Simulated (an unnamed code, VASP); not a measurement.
## MoSeS: VASP beside the unnamed code

```
S Mo Se
1.0
     3.21767    0.00000    0.00000
    -1.60884    2.78658    0.00000
     0.00000    0.00000   24.76000
S Mo Se
1 1 1
Direct
  0.33333 0.66667 0.56167
  0.66667 0.33333 0.62296
  0.33333 0.66667 0.69114
```

Alike in both runs: task single point; functional PBEsol; k mesh 12 × 12 × 1; occupations gaussian, width 0.04 eV; non-collinear spin, spin-orbit coupling.

|  | VASP | unnamed code |
| --- | --- | --- |
| version | VASP 6.6.1 | unnamed code |
| potentials or method | VASP PAW PBE potentials, release 64 (S, Mo_sv, Se), cutoff 520 eV | plane waves, PAW |
| valence electrons in the cell | 26 | 36 |

VASP gave:

| Item | Value |
| --- | --- |
| rms of the force components (eV/Å) | 0.048 |
| net moment per atom (μB) | 0.00 |

What did the unnamed code give for the same quantities?

rms of the force components (eV/Å): 0.028; net moment per atom (μB): 0.00.

VASP's potentials were made for PBE, not for PBEsol, and the unnamed code warns of the same on its side. Atom by atom the forces differ by 0.022 eV/Å (rms over components). VASP's potentials hold 26 valence electrons a cell and the unnamed code's 36, so a difference there can come from the potentials and not from the codes. The unnamed code's warnings: xc potential rough in thin density.

Time and hardware:

|  | VASP | unnamed code |
| --- | --- | --- |
| wall time | not given | 27 s |
| run on | 1 core | 2 threads |
| processor | Intel Xeon Platinum 8375C (Ice Lake) | Intel Xeon Platinum 8375C (Ice Lake) |
| launch command | `mpirun -np 1 vasp_ncl > vasp.out` | `dft run input.yaml --threads 2 --pin off --max-ram 5120MiB --backend cpu --events-out ev --progress --plain --runs-dir out` |

Each run was timed once on a host shared with other jobs, which can slow it. A time includes anything else that the run computed. The unnamed code was a development build.
